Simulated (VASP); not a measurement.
# Ag (Fm-3m) in VASP: relaxation of cell and atoms with LDA

Aim: the relaxation of cell and atoms of Ag with LDA.

All numbers are computed with VASP 6.6.1; they aren't measurements. Logs are shortened: lines on timing, memory, paths and dates and some standing lists are left out, and cuts for length are marked.

### Step 1. The cell of the first run

Symmetry: Fm-3m, No. 225, cubic system. Conventional cell: a = 4.060 Å, b = 4.060 Å, c = 4.060 Å, α = 90.00°, β = 90.00°, γ = 90.00°. Within 3.8 Å of Ag (site symmetry m-3m) lie 12 Ag at 2.87 Å.

### Step 2. Relaxation of cell and atoms, LDA

File INCAR:

```
SYSTEM = Ag
PREC     = Accurate       ! precision mode
ENCUT    = 500            ! plane-wave cutoff, eV
EDIFF    = 1E-7           ! SCF threshold, eV
ISMEAR   = 0              ! smearing method
SIGMA    = 0.1            ! smearing width, eV
LREAL    = .FALSE.        ! projectors in reciprocal space
LASPH    = .TRUE.         ! aspherical terms in the spheres
NELM     = 120            ! most SCF steps
ALGO     = Normal         ! electronic algorithm
ISIF     = 3              ! what is computed and relaxed
LWAVE    = .FALSE.        ! write WAVECAR
LCHARG   = .FALSE.        ! write CHGCAR
GGA      = CA             ! functional
IBRION   = 2              ! ionic algorithm
NSW      = 100            ! ionic steps
EDIFFG   = -0.002         ! ionic threshold
GGA_COMPAT= .FALSE.      
NELMIN   = 4
```

File KPOINTS:

```
regular mesh
0
G
  18 18 18
  0 0 0
```

File POSCAR:

```
Ag
1.0
    0.0000000000      2.0300000000      2.0300000000
    2.0300000000      0.0000000000      2.0300000000
    2.0300000000      2.0300000000      0.0000000000
Ag
1
Direct
    0.0000000000      0.0000000000      0.0000000000
```

Potentials or basis: VASP PAW LDA potentials, release 64 (Ag).

Command:

```
$ cat potpaw_LDA.64/Ag/POTCAR > POTCAR
$ mpirun -np 1 vasp_std > vasp.out
```

OUTCAR:

```text
SYSTEM = Ag
   PREC = Accurate
   ENCUT = 500
   EDIFF = 1E-7
   ISMEAR = 0
   LREAL = .FALSE.
   LASPH = .TRUE.
   NELM = 120
   ISIF = 3
   GGA = CA
   IBRION = 2
   NSW = 100
   EDIFFG = -0.002
   NELMIN = 4

 ion  position               nearest neighbor table
   1  0.000  0.000  0.000-

  LATTYP: Found a face centered cubic cell.
 ALAT       =     4.0600000000

  Lattice vectors:

 A1 = (   0.0000000000,   2.0300000000,   2.0300000000)
 A2 = (   2.0300000000,   0.0000000000,   2.0300000000)
 A3 = (   2.0300000000,   2.0300000000,   0.0000000000)

Analysis of symmetry for initial positions (statically):
=====================================================================
 Subroutine PRICEL returns:
 Original cell was already a primitive cell.

 Routine SETGRP: Setting up the symmetry group for a
 face centered cubic supercell.

 Subroutine GETGRP returns: Found 48 space group operations
 (whereof 48 operations were pure point group operations)
 out of a pool of 48 trial point group operations.

The static configuration has the point symmetry O_h .

Analysis of symmetry for dynamics (positions and initial velocities):
=====================================================================
 Subroutine PRICEL returns:
 Original cell was already a primitive cell.

 Routine SETGRP: Setting up the symmetry group for a
 face centered cubic supercell.

 Subroutine GETGRP returns: Found 48 space group operations
 (whereof 48 operations were pure point group operations)
 out of a pool of 48 trial point group operations.

The dynamic configuration has the point symmetry O_h .

 Subroutine INISYM returns: Found 48 space group operations
 (whereof 48 operations are pure point group operations),
 and found     1 'primitive' translations

----------------------------------------------------------------------------------------

                                     Primitive cell

  volume of cell :      16.7309

  direct lattice vectors                    reciprocal lattice vectors
     0.000000000  2.030000000  2.030000000    -0.246305419  0.246305419  0.246305419
     2.030000000  0.000000000  2.030000000     0.246305419 -0.246305419  0.246305419
     2.030000000  2.030000000  0.000000000     0.246305419  0.246305419 -0.246305419

  length of vectors
     2.870853532  2.870853532  2.870853532     0.426613499  0.426613499  0.426613499

  position of ions in fractional coordinates (direct lattice)
     0.000000000  0.000000000  0.000000000

  ion indices of the primitive-cell ions
   primitive index   ion index
                 1           1

----------------------------------------------------------------------------------------

 KPOINTS: regular mesh

Automatic generation of k-mesh.
 Grid dimensions read from file:
 generate k-points for:   18   18   18

 Generating k-lattice:

  Cartesian coordinates                     Fractional coordinates (reciprocal lattice)
    -0.013683634  0.013683634  0.013683634     0.055555556  0.000000000  0.000000000
     0.013683634 -0.013683634  0.013683634     0.000000000  0.055555556  0.000000000
     0.013683634  0.013683634 -0.013683634     0.000000000  0.000000000  0.055555556

  Length of vectors
     0.023700750  0.023700750  0.023700750

  Shift w.r.t. Gamma in fractional coordinates (k-lattice)
     0.000000000  0.000000000  0.000000000

 Subroutine IBZKPT returns following result:
 ===========================================

 Found    195 irreducible k-points:

 Following reciprocal coordinates:
            Coordinates               Weight
  0.000000  0.000000  0.000000      1.000000
  0.055556  0.000000  0.000000      8.000000
  0.111111  0.000000  0.000000      8.000000
  0.166667  0.000000  0.000000      8.000000
  0.222222  0.000000  0.000000      8.000000
  0.277778  0.000000  0.000000      8.000000
[... 16 lines left out ...]
 -0.277778  0.055556  0.000000     24.000000
 -0.222222  0.055556  0.000000     24.000000
 [... further k-points ...]
   k-points           NKPTS =    195   k-points in BZ     NKDIM =    195   number of bands    NBANDS=      9
   number of dos      NEDOS =    301   number of ions     NIONS =      1
   total plane-waves  NPLWV =  13824
   dimension x,y,z NGX =    24 NGY =   24 NGZ =   24
   dimension x,y,z NGXF=    48 NGYF=   48 NGZF=   48
   ions per type =               1
   NGX,Y,Z   is equivalent  to a cutoff of  13.90, 13.90, 13.90 a.u.
   NGXF,Y,Z  is equivalent  to a cutoff of  27.80, 27.80, 27.80 a.u.
 SYSTEM =  Ag
   PREC   = accura    normal or accurate (medium, high low for compatibility)
   ISTART =      0    job   : 0-new  1-cont  2-samecut
   ICHARG =      2    charge: 1-file 2-atom 10-const
   ISPIN  =      1    spin polarized calculation?
   LNONCOLLINEAR =      F non collinear calculations
   LSORBIT =      F    spin-orbit coupling
   LASPH  =      T    aspherical Exc in radial PAW
   ENCUT  =  500.0 eV  36.75 Ry    6.06 a.u.   5.23  5.23  5.23*2*pi/ulx,y,z
   NELM   =    120;   NELMIN=  4; NELMDL= -5     # of ELM steps
   EDIFF  = 0.1E-06   stopping-criterion for ELM
   LREAL  =      F    real-space projection
   EDIFFG = -.2E-02   stopping-criterion for IOM
   NSW    =    100    number of steps for IOM
   IBRION =      2    ionic relax: 0-MD 1-quasi-New 2-CG
   NFREE  =      1    steps in history (QN), initial steepest desc. (CG)
   ISIF   =      3    stress and relaxation
   ISYM   =      2    0-nonsym 1-usesym 2-fastsym
   POTIM  = 0.5000    time-step for ionic-motion
   TEBEG  =    0.0;   TEEND  =   0.0 temperature during run
   PSTRESS=    0.0 pullay stress
   NELECT =      11.0000    total number of electrons
   NUPDOWN=      -1.0000    fix difference up-down
   EMIN   =  10.00;   EMAX   =-10.00  energy-range for DOS
   EFERMI =   0.00;   METHOD = LEGACY
   ISMEAR =     0;   SIGMA  =   0.10  broadening in eV -4-tet -1-fermi 0-gaus
   EFERMI_NEDOS =   21; number of points for ismear=-14 and -15
   IALGO  =     38    algorithm
   IMIX   =      4    mixing-type and parameters
     AMIX     =   0.40;   BMIX     =  1.00
     AMIX_MAG =   1.60;   BMIX_MAG =  1.00
  volume/ion in A,a.u.               =      16.73       112.91
  Fermi-wavevector in a.u.,A,eV,Ry     =   1.423529  2.690080 27.571324  2.026435
  Thomas-Fermi vector in A             =   2.544117
   LORBIT       =      0    0 simple, 1 ext, 2 COOP (PROOUT), +10 PAW based schemes
   GGA     = CA    functional components
   LHFCALC =     F    Hartree Fock is set to
   AEXX    =    0.0000 exact exchange contribution
   IVDW    =     0    specifies the selected vdW correction
   LEPSILON=     F    determine dielectric tensor
   LRPA    =     F    only Hartree local field effects (RPA)
 conjugate gradient relaxation of ions
 non-spin polarized calculation
 Gauss-broadening in eV      SIGMA  =   0.10
  energy-cutoff  :      500.00
  volume of cell :       16.73
 maximum number of plane-waves:       444
 NGX is ok and might be reduce to    24

--------------------------------------- Ionic step        1  -------------------------------------------

 number of electron      11.0000000 magnetization

 Free energy of the ion-electron system (eV)
  ---------------------------------------------------
  ext. energy  EPLUGINS =         0.00000000
  ---------------------------------------------------
  free energy    TOTEN  =        -3.77343888 eV

  energy without entropy =       -3.77247023  energy(sigma->0) =       -3.77295456

------------------------ aborting loop because EDIFF is reached ----------------------------------------

  FORCE on cell =-STRESS in cart. coord.  units (eV):
  Direction    XX          YY          ZZ          XY          YZ          ZX
  --------------------------------------------------------------------------------------
  -------------------------------------------------------------------------------------
  Total       -0.5394321     -0.5394321     -0.5394321     -0.0000000     -0.0000000     -0.0000000
  in kB      -51.6570085    -51.6570085    -51.6570085     -0.0000000     -0.0000000     -0.0000000
  external PRESSURE =     -51.6570085 kB  Pullay stress =       0.0000000 kB
[... 160 lines left out ...]
  energy  without entropy=       -3.7841398333  energy(sigma->0) =       -3.78461704

--------------------------------------- Ionic step        6  -------------------------------------------

 number of electron      11.0000002 magnetization

 Free energy of the ion-electron system (eV)
  ---------------------------------------------------
  ext. energy  EPLUGINS =         0.00000000
  ---------------------------------------------------
  free energy    TOTEN  =        -3.78509550 eV

  energy without entropy =       -3.78414107  energy(sigma->0) =       -3.78461828

 E-fermi :   9.0131     XC(G=0): -12.9456

 val. band max:        8.9756950935   @ k =   0.5000   0.2778   0.1111
 cond. band min:       9.1695808946   @ k =   0.5000   0.1111   0.0000
 fundamental gap:      0.1938858011
 Fermi energy:         9.0131168473

 k-point     1 :       0.0000    0.0000    0.0000
  band No.  band energies     occupation
      1       0.7470      2.00000
      2       4.0323      2.00000
      3       4.0323      2.00000
      4       4.0323      2.00000
      5       5.2066      2.00000
      6       5.2066      2.00000
      7      25.1697      0.00000
      8      29.0401      0.00000
      9      29.0401      0.00000
[... 265 lines left out ...]
 k-point    24 :      -0.2222    0.0556    0.0000
  band No.  band energies     occupation
      1       2.2483      2.00000
      2       4.0056      2.00000
      3       4.3071      2.00000
      4       4.3138      2.00000
      5       5.1458      2.00000
      6       5.5503      2.00000
      7      21.0522      0.00000
      8      25.6008      0.00000
      9      28.2352      0.00000

 [... further k-points ...]

------------------------ aborting loop because EDIFF is reached ----------------------------------------

  FORCE on cell =-STRESS in cart. coord.  units (eV):
  Direction    XX          YY          ZZ          XY          YZ          ZX
  --------------------------------------------------------------------------------------
  -------------------------------------------------------------------------------------
  Total       -0.0004558     -0.0004558     -0.0004558     -0.0000000     -0.0000000      0.0000000
  in kB       -0.0455294     -0.0455294     -0.0455294     -0.0000000     -0.0000000      0.0000000
  external PRESSURE =      -0.0455294 kB  Pullay stress =       0.0000000 kB
[... 16 lines left out ...]
  FREE ENERGIE OF THE ION-ELECTRON SYSTEM (eV)
  ---------------------------------------------------
  free  energy   TOTEN  =        -3.7850954989 eV

  energy  without entropy=       -3.7841410707  energy(sigma->0) =       -3.78461828

 reached required accuracy - stopping structural energy minimisation
```

Wall time 57 s (1 thread of Intel Xeon 8481C, shared host); peak memory 0.16 GiB.

Results:

| Item | Value |
| --- | --- |
| Free energy | -3.7851 eV |
| Relaxed volume | 16.04 Å³/atom |
| Relaxed cell | a = 2.831 Å, b = 2.831 Å, c = 2.831 Å, α = 60.00°, β = 60.00°, γ = 60.00° |
| Space group after relaxing (to 0.1 Å) | Fm-3m (No. 225) |
| Energy gained by relaxing | 11.7 meV/atom |
| Ionic steps | 6 |
| Pressure after relaxing | 0.0 GPa |
| Band gap on the k mesh | zero (an odd number of electrons rules out a gap without spin polarisation) |

Step by step:
| step | energy change (eV) | largest force (eV/Å) | pressure (GPa) | volume (Å³) |
| --- | --- | --- | --- | --- |
| 1 | 0.0000 | 0.0000 | -5.17 | 16.73 |
| 2 | -0.0018 | 0.0000 | 5.66 | 15.46 |
| 3 | -0.0117 | 0.0000 | -0.03 | 16.04 |
| 4 | -0.0117 | 0.0000 | 0.08 | 16.03 |
| 5 | -0.0117 | 0.0000 | -0.05 | 16.05 |
| 6 | -0.0117 | 0.0000 | 0.00 | 16.04 |

Final structure:
```yaml
crystal:
  lattice:
    - [0.00000, 2.00170, 2.00170]
    - [2.00170, 0.00000, 2.00170]
    - [2.00170, 2.00170, 0.00000]
  atoms:
    - { symbol: Ag, position: [0.00000, 0.00000, 0.00000] }
```

The gap in the log of VASP goes by the Fermi energy; the results here count the filled bands.